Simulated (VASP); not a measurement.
# MnPt (P4/mmm) in VASP: a series of runs

Runs on MnPt. Level: LDA. Tasks: single point.

Program: VASP 6.6.1. These are calculated values, not measurements. Logs are shortened: lines on timing, memory, paths and dates and some standing lists are left out, and cuts for length are marked.

### 1 The cell of the first run

Symmetry: P4/mmm, No. 123, tetragonal system. Conventional cell: a = 2.620 Å, b = 2.620 Å, c = 3.660 Å, α = 90.00°, β = 90.00°, γ = 90.00°. Mn (site symmetry 4/mmm) has 8 Pt at 2.60 Å and 4 Mn at 2.62 Å within 3.4 Å. Pt (site symmetry 4/mmm) has 8 Mn at 2.60 Å and 4 Pt at 2.62 Å within 3.4 Å.

### 2 Single point, LDA, collinear spin, ferromagnetic start (12.56 Å³/atom)

INCAR

```
ALGO = Normal
EDIFF = 1E-7
ENCUT = 520
GGA = CA
ISIF = 2
ISMEAR = 0
ISPIN = 2
LASPH = T
LCHARG = F
LMAXMIX = 4
LORBIT = 11
LREAL = F
LWAVE = F
MAGMOM = 2.1 0.12
NBANDS = 22
NELM = 150
PREC = Accurate
SIGMA = 0.2
```

KPOINTS

```
k-points
0
Gamma
  16 16 12
```

POSCAR

```
MnPt
1.0
    2.6198093021      0.0000000000      0.0000000000
    0.0000000000      2.6198093021      0.0000000000
    0.0000000000      0.0000000000      3.6604386870
Mn Pt
1 1
Direct
    0.0000000000      0.0000000000      0.0000000000
    0.5000000000      0.5000000000      0.5000000000
```

Potentials or basis: VASP PAW LDA potentials, release 64 (Mn_pv, Pt).

Run with:

```sh
cat potpaw_LDA.64/Mn_pv/POTCAR potpaw_LDA.64/Pt/POTCAR > POTCAR
mpirun -np 1 vasp_std > vasp.out
```

OUTCAR:

```text
EDIFF = 1E-7
   ENCUT = 520
   GGA = CA
   ISIF = 2
   ISMEAR = 0
   ISPIN = 2
   LASPH = T
   LORBIT = 11
   LREAL = F
   NELM = 150
   PREC = Accurate

 ion  position               nearest neighbor table
   1  0.000  0.000  0.000-   2 2.60   2 2.60   2 2.60   2 2.60   2 2.60   2 2.60   2 2.60   2 2.60

   2  0.500  0.500  0.500-   1 2.60   1 2.60   1 2.60   1 2.60   1 2.60   1 2.60   1 2.60   1 2.60

  LATTYP: Found a simple tetragonal cell.
 ALAT       =     2.6198093021
 C/A-ratio  =     1.3972156997

  Lattice vectors:

 A1 = (   2.6198093021,   0.0000000000,   0.0000000000)
 A2 = (   0.0000000000,   2.6198093021,   0.0000000000)
 A3 = (   0.0000000000,   0.0000000000,   3.6604386870)

Analysis of symmetry for initial positions (statically):
=====================================================================
 Subroutine PRICEL returns:
 Original cell was already a primitive cell.

 Routine SETGRP: Setting up the symmetry group for a
 simple tetragonal supercell.

 Subroutine GETGRP returns: Found 16 space group operations
 (whereof 16 operations were pure point group operations)
 out of a pool of 16 trial point group operations.

The static configuration has the point symmetry D_4h.

Analysis of symmetry for dynamics (positions and initial velocities):
=====================================================================
 Subroutine PRICEL returns:
 Original cell was already a primitive cell.

 Routine SETGRP: Setting up the symmetry group for a
 simple tetragonal supercell.

 Subroutine GETGRP returns: Found 16 space group operations
 (whereof 16 operations were pure point group operations)
 out of a pool of 16 trial point group operations.

The dynamic configuration has the point symmetry D_4h.

Analysis of structural, dynamic, and magnetic symmetry:
=====================================================================
 Subroutine PRICEL returns:
 Original cell was already a primitive cell.

 Routine SETGRP: Setting up the symmetry group for a
 simple tetragonal supercell.

 Subroutine GETGRP returns: Found 16 space group operations
 (whereof 16 operations were pure point group operations)
 out of a pool of 16 trial point group operations.

The overall configuration has the point symmetry D_4h.

 Subroutine INISYM returns: Found 16 space group operations
 (whereof 16 operations are pure point group operations),
 and found     1 'primitive' translations

----------------------------------------------------------------------------------------

                                     Primitive cell

  volume of cell :      25.1231

  direct lattice vectors                    reciprocal lattice vectors
     2.619809302  0.000000000  0.000000000     0.381707172  0.000000000  0.000000000
     0.000000000  2.619809302  0.000000000     0.000000000  0.381707172  0.000000000
     0.000000000  0.000000000  3.660438687     0.000000000  0.000000000  0.273191299

  length of vectors
     2.619809302  2.619809302  3.660438687     0.381707172  0.381707172  0.273191299

  position of ions in fractional coordinates (direct lattice)
     0.000000000  0.000000000  0.000000000
     0.500000000  0.500000000  0.500000000

  ion indices of the primitive-cell ions
   primitive index   ion index
                 1           1
                 2           2

----------------------------------------------------------------------------------------

 KPOINTS: k-points

Automatic generation of k-mesh.
 Grid dimensions read from file:
 generate k-points for:   16   16   12

 Generating k-lattice:

  Cartesian coordinates                     Fractional coordinates (reciprocal lattice)
     0.023856698  0.000000000  0.000000000     0.062500000  0.000000000  0.000000000
     0.000000000  0.023856698  0.000000000     0.000000000  0.062500000  0.000000000
     0.000000000  0.000000000  0.022765942     0.000000000  0.000000000  0.083333333

  Length of vectors
     0.023856698  0.023856698  0.022765942

  Shift w.r.t. Gamma in fractional coordinates (k-lattice)
     0.000000000  0.000000000  0.000000000

 Subroutine IBZKPT returns following result:
 ===========================================

 Found    315 irreducible k-points:

 Following reciprocal coordinates:
            Coordinates               Weight
  0.000000  0.000000  0.000000      1.000000
  0.062500  0.000000  0.000000      4.000000
  0.125000  0.000000  0.000000      4.000000
  0.187500  0.000000  0.000000      4.000000
  0.250000  0.000000  0.000000      4.000000
  0.312500  0.000000  0.000000      4.000000
[... 16 lines left out ...]
  0.437500  0.125000  0.000000      8.000000
  0.500000  0.125000  0.000000      4.000000
 [... further k-points ...]
   k-points           NKPTS =    315   k-points in BZ     NKDIM =    315   number of bands    NBANDS=     22
   number of dos      NEDOS =    301   number of ions     NIONS =      2
   total plane-waves  NPLWV =  11200
   dimension x,y,z NGX =    20 NGY =   20 NGZ =   28
   dimension x,y,z NGXF=    40 NGYF=   40 NGZF=   56
   ions per type =               1   1
   NGX,Y,Z   is equivalent  to a cutoff of  12.69, 12.69, 12.72 a.u.
   NGXF,Y,Z  is equivalent  to a cutoff of  25.38, 25.38, 25.43 a.u.
 SYSTEM =  unknown system
   PREC   = accura    normal or accurate (medium, high low for compatibility)
   ISTART =      0    job   : 0-new  1-cont  2-samecut
   ICHARG =      2    charge: 1-file 2-atom 10-const
   ISPIN  =      2    spin polarized calculation?
   LNONCOLLINEAR =      F non collinear calculations
   LSORBIT =      F    spin-orbit coupling
   LASPH  =      T    aspherical Exc in radial PAW
   ENCUT  =  520.0 eV  38.22 Ry    6.18 a.u.   4.87  4.87  6.81*2*pi/ulx,y,z
   NELM   =    150;   NELMIN=  2; NELMDL= -5     # of ELM steps
   EDIFF  = 0.1E-06   stopping-criterion for ELM
   LREAL  =      F    real-space projection
   EDIFFG = 0.1E-05   stopping-criterion for IOM
   NSW    =      0    number of steps for IOM
   IBRION =     -1    ionic relax: 0-MD 1-quasi-New 2-CG
   NFREE  =      0    steps in history (QN), initial steepest desc. (CG)
   ISIF   =      2    stress and relaxation
   ISYM   =      2    0-nonsym 1-usesym 2-fastsym
   POTIM  = 0.5000    time-step for ionic-motion
   TEBEG  =    0.0;   TEEND  =   0.0 temperature during run
   PSTRESS=    0.0 pullay stress
   NELECT =      23.0000    total number of electrons
   NUPDOWN=      -1.0000    fix difference up-down
   EMIN   =  10.00;   EMAX   =-10.00  energy-range for DOS
   EFERMI =   0.00;   METHOD = LEGACY
   ISMEAR =     0;   SIGMA  =   0.20  broadening in eV -4-tet -1-fermi 0-gaus
   EFERMI_NEDOS =   21; number of points for ismear=-14 and -15
   IALGO  =     38    algorithm
   IMIX   =      4    mixing-type and parameters
     AMIX     =   0.40;   BMIX     =  1.00
     AMIX_MAG =   1.60;   BMIX_MAG =  1.00
  volume/ion in A,a.u.               =      12.56        84.77
  Fermi-wavevector in a.u.,A,eV,Ry     =   1.589620  3.003946 34.380443  2.526891
  Thomas-Fermi vector in A             =   2.688441
   LORBIT       =     11    0 simple, 1 ext, 2 COOP (PROOUT), +10 PAW based schemes
   GGA     = CA    functional components
   LHFCALC =     F    Hartree Fock is set to
   AEXX    =    0.0000 exact exchange contribution
   IVDW    =     0    specifies the selected vdW correction
   LEPSILON=     F    determine dielectric tensor
   LRPA    =     F    only Hartree local field effects (RPA)
 spin polarized calculation
 Gauss-broadening in eV      SIGMA  =   0.20
  energy-cutoff  :      520.00
  volume of cell :       25.12
 maximum number of plane-waves:       690
 NGX is ok and might be reduce to    20

 number of electron      22.9999973 magnetization       1.8109116

 Free energy of the ion-electron system (eV)
  ---------------------------------------------------
  ext. energy  EPLUGINS =         0.00000000
  ---------------------------------------------------
  free energy    TOTEN  =       -17.78602801 eV

  energy without entropy =      -17.73402502  energy(sigma->0) =      -17.76002652

 E-fermi :  11.8002     XC(G=0): -14.1266

 val. band max:       11.7984309491   @ k =   0.4375   0.3125   0.1667
 cond. band min:      11.8032485902   @ k =   0.0625   0.0625   0.5000
 fundamental gap:      0.0048176411
 Fermi energy:        11.8002086124

 spin component 1

 k-point     1 :       0.0000    0.0000    0.0000
  band No.  band energies     occupation
      1     -36.8153      1.00000
      2     -36.4928      1.00000
      3     -36.4928      1.00000
      4       1.3406      1.00000
      5       4.4806      1.00000
      6       4.5577      1.00000
[... 14 lines left out ...]
     21      33.5055      0.00000
     22      33.7607      0.00000
[... 552 lines left out ...]
  band No.  band energies     occupation
      1     -36.7925      1.00000
      2     -36.7314      1.00000
      3     -36.5073      1.00000
      4       5.3527      1.00000
      5       5.9213      1.00000
      6       6.4744      1.00000
[... 14 lines left out ...]
     21      29.3599      0.00000
     22      35.6126      0.00000

 [... further k-points ...]

 spin component 2

 k-point     1 :       0.0000    0.0000    0.0000
  band No.  band energies     occupation
      1     -35.0445      1.00000
      2     -34.8613      1.00000
      3     -34.8613      1.00000
      4       1.5042      1.00000
      5       4.6101      1.00000
      6       4.8332      1.00000
[... 14 lines left out ...]
     21      33.8845      0.00000
     22      33.9264      0.00000
[... 552 lines left out ...]
  band No.  band energies     occupation
      1     -35.1170      1.00000
      2     -35.0196      1.00000
      3     -34.8768      1.00000
      4       5.4715      1.00000
      5       6.0466      1.00000
      6       6.6569      1.00000
[... 14 lines left out ...]
     21      29.7073      0.00000
     22      36.0216      0.00000

 [... further k-points ...]
[... 5 lines left out ...]
  --------------------------------------------------------------------------------------
  -------------------------------------------------------------------------------------
  Total        0.7466546      0.7466546      0.8095738      0.0000000      0.0000000     -0.0000000
  in kB       47.6165410     47.6165410     51.6290995      0.0000000      0.0000000     -0.0000000
  external PRESSURE =      48.9540605 kB  Pullay stress =       0.0000000 kB

 VOLUME and BASIS-vectors are now :
 -----------------------------------------------------------------------------
  energy-cutoff  :      520.00
  volume of cell :       25.12
      direct lattice vectors                 reciprocal lattice vectors
     2.619809302  0.000000000  0.000000000     0.381707172  0.000000000  0.000000000
     0.000000000  2.619809302  0.000000000     0.000000000  0.381707172  0.000000000
     0.000000000  0.000000000  3.660438687     0.000000000  0.000000000  0.273191299

 POSITION                                       TOTAL-FORCE (eV/Angst)
 -----------------------------------------------------------------------------------
      0.00000      0.00000      0.00000         0.000000      0.000000      0.000000
      1.30990      1.30990      1.83022         0.000000      0.000000      0.000000
 -----------------------------------------------------------------------------------
    total drift:                               -0.000000      0.000000      0.000000

  FREE ENERGIE OF THE ION-ELECTRON SYSTEM (eV)
  ---------------------------------------------------
  free  energy   TOTEN  =       -17.7860280127 eV

  energy  without entropy=      -17.7340250212  energy(sigma->0) =      -17.76002652

 total charge

# of ion       s       p       d       tot
------------------------------------------
    1        0.351   6.335   5.139  11.824
    2        0.787   0.845   8.052   9.684
--------------------------------------------------
tot          1.138   7.179  13.191  21.508

 magnetization (x)

# of ion       s       p       d       tot
------------------------------------------
    1        0.004   0.008   1.676   1.687
    2       -0.015  -0.030   0.112   0.067
--------------------------------------------------
tot         -0.012  -0.022   1.788   1.754
```

It took 7.7 min on 1 thread of AMD EPYC (Zen 3), shared host; peak memory 0.32 GiB.

What came out:

- Free energy: -17.7860 eV
- Pressure: 4.9 GPa
- Net moment: 1.81 μB per cell
- Site moments: Mn +1.69; Pt +0.07 μB
- Valence electrons inside the program's atomic spheres: Mn 11.82; Pt 9.68

Levels at points of the mesh, in eV from the Fermi level:
Spin up:
| k point | band 9 | band 10 | band 11 | band 12 | band 13 | band 14 | band 15 | band 16 | band 17 | band 18 |
| --- | --- | --- | --- | --- | --- | --- | --- | --- | --- | --- |
| (0.00, 0.00, 0.00) | -2.34 | -1.48 | -1.04 | 0.24 | 0.67 | 0.67 | 2.12 | 11.09 | 12.62 | 12.62 |
| (0.50, 0.00, 0.00) | -2.88 | -2.69 | -2.06 | -1.29 | -0.75 | 1.88 | 2.39 | 11.47 | 11.66 | 13.31 |
| (0.50, 0.50, 0.00) | 0.21 | 0.60 | 0.70 | 0.70 | 0.78 | 1.90 | 1.90 | 9.14 | 11.61 | 12.32 |
| (0.00, 0.00, 0.50) | -2.62 | -2.62 | -1.68 | -1.08 | -1.02 | -1.02 | -0.23 | 16.23 | 16.97 | 17.23 |
| (0.50, 0.00, 0.50) | -2.20 | -0.75 | -0.56 | 0.16 | 0.31 | 0.33 | 0.36 | 5.89 | 8.51 | 15.78 |
| (0.50, 0.50, 0.50) | -2.93 | -2.30 | -1.00 | 0.61 | 0.78 | 7.73 | 7.73 | 9.37 | 9.58 | 9.58 |
Spin down:
```
           k point  band 9  band 10  band 11  band 12  band 13  band 14
(0.00, 0.00, 0.00)   -1.32    -1.20     0.27     1.76     1.82     1.82
(0.50, 0.00, 0.00)   -2.02    -1.79    -1.44     0.29     0.67     2.52
(0.50, 0.50, 0.00)    1.08     1.78     1.83     1.83     2.11     2.11
(0.00, 0.00, 0.50)   -2.56    -2.01    -1.02    -0.24     0.35     0.35
(0.50, 0.00, 0.50)   -0.90    -0.59    -0.32     0.77     1.57     1.58
(0.50, 0.50, 0.50)   -1.90    -1.90     0.61     0.71     2.11     8.21
```

Caveat: the cell stands under pressure; spin-orbit coupling is left out, which moves the levels of the heavy elements.

(Continued in part 2 of 2.)
